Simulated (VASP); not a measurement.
Input of a VASP 6.6.1 run:

The input INCAR:

```
SYSTEM = Ga2Sb2CO
PREC     = Accurate       ! precision mode
ENCUT    = 520            ! plane-wave cutoff, eV
EDIFF    = 1E-6           ! SCF threshold, eV
ISMEAR   = 0              ! smearing method
SIGMA    = 0.1            ! smearing width, eV
LREAL    = .FALSE.        ! projectors in reciprocal space
LASPH    = .TRUE.         ! aspherical terms in the spheres
NELM     = 120            ! most SCF steps
ALGO     = Normal         ! electronic algorithm
ISIF     = 2              ! what is computed and relaxed
LWAVE    = .FALSE.        ! write WAVECAR
LCHARG   = .TRUE.         ! write CHGCAR
LDIPOL   = .TRUE.       
IDIPOL   = 3            
DIPOL    = 0.5 0.5 0.361
GGA      = PE             ! functional
IVDW     = 12             ! dispersion correction
LELF     = .TRUE.         ! ELF
LVHAR    = .TRUE.       
LVACPOTAV= .TRUE.       
NBANDS   = 42             ! bands
GGA_COMPAT= .FALSE.      
NELMDL   = -8
```

The input KPOINTS:

```
regular mesh
0
G
  6 6 1
  0 0 0
```

POSCAR

```
Ga2Sb2CO
1.0
    4.3343814621      0.0000000000      0.0000000000
   -2.1671907311      3.7536844559      0.0000000000
    0.0000000000      0.0000000000     23.3197422777
Sb Ga O C
2 2 1 1
Direct
    0.0000000000      0.0000000000      0.1715284823
    0.3333333333      0.6666666667      0.3301590654
    0.3333333333      0.6666666667      0.2094685204
    0.6666666667      0.3333333333      0.3632005095
    0.7777777778      0.5555555556      0.5218643557
    0.7777777778      0.5555555556      0.5711787943
```

Potentials or basis: VASP PAW PBE potentials, release 64 (Sb_d_GW, Ga_d, O, C).

Command:

```sh
$ cat potpaw_PBE.64/Sb_d_GW/POTCAR potpaw_PBE.64/Ga_d/POTCAR potpaw_PBE.64/O/POTCAR potpaw_PBE.64/C/POTCAR > POTCAR
$ mpirun -np 1 vasp_std > vasp.out
```

Problem. Estimate the largest force.

Solution. 0.714 eV/Å.

Problem. Estimate the dispersion energy per atom.

Solution. -0.162 eV.

Forces on the atoms (eV/Å):
```
Sb   0.000  0.001  0.179
Sb   0.000 -0.002 -0.004
Ga   0.000  0.000 -0.161
Ga   0.000 -0.001  0.001
O    0.000  0.005  0.699
C    0.000 -0.002 -0.714
```

Run time: the PBE+D3(BJ) single point behind this (6 atoms in its input) took 12 min of wall time on one MPI rank of AMD EPYC 7R13 (Zen 3). The host was shared, so the time is rough.
